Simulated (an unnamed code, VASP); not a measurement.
# One calculation of ZnH5, two programs

```xyz
6
Lattice="-3.3257 3.3257 2.0409 3.3257 -3.3257 2.0409 3.3257 3.3257 -2.0409" Properties=species:S:1:pos:R:3 pbc="T T T"
Zn    0.0000    0.0000    2.0409
H     3.6970    0.0000    0.0000
H     2.9545    0.0000    0.0000
H     0.0000    2.9545    0.0000
H     0.0000    3.6970    0.0000
H     0.0000    0.0000    0.0000
```

Alike in both runs: functional PBE; k mesh 6 × 6 × 6; occupations gaussian, width 0.1 eV; no spin polarisation.

The unnamed code relaxed the structure, and its values are those at the end. VASP's run is a single point on that final structure, the one shown.

|  | VASP | unnamed code |
| --- | --- | --- |
| version | VASP 6.6.1 | unnamed code |
| potentials or method | VASP PAW PBE potentials, release 64 (Zn, H) | scalar-relativistic, plane waves, PAW |
| plane-wave cutoff (eV) | 520 | 420 |
| valence electrons in the cell | 17 | 17 |

VASP gave:

| Item | Value |
| --- | --- |
| gap on the k mesh at the Fermi level (eV) | none |
| pressure (GPa) | -0.1 |
| rms of the force components (eV/Å) | 0.002 |

Question: Estimate the unnamed code's values.

Answer: gap on the k mesh at the Fermi level (eV): none; pressure (GPa): 0.0; rms of the force components (eV/Å): 0.004.

A gap of «none» marks a metal or a gap that the smearing closes.

Cost of the runs:

|  | unnamed code | VASP |
| --- | --- | --- |
| wall time | 100 s | not given |
| run on | 1 thread | 1 core |
| processor | Arm Neoverse N1 | Intel Xeon 8259CL |
| launch command | `dft run input.yaml --threads 1 --pin off --max-ram 2560MiB --backend cpu --events-out ev --progress --plain --runs-dir out` | `mpirun -np 1 vasp_std > vasp.out` |

Each time is that of a single run on a shared host, so it is rough. The unnamed code's time covers its whole relaxation, of 26 steps. The unnamed code was a development build. These times show the scale of the cost.
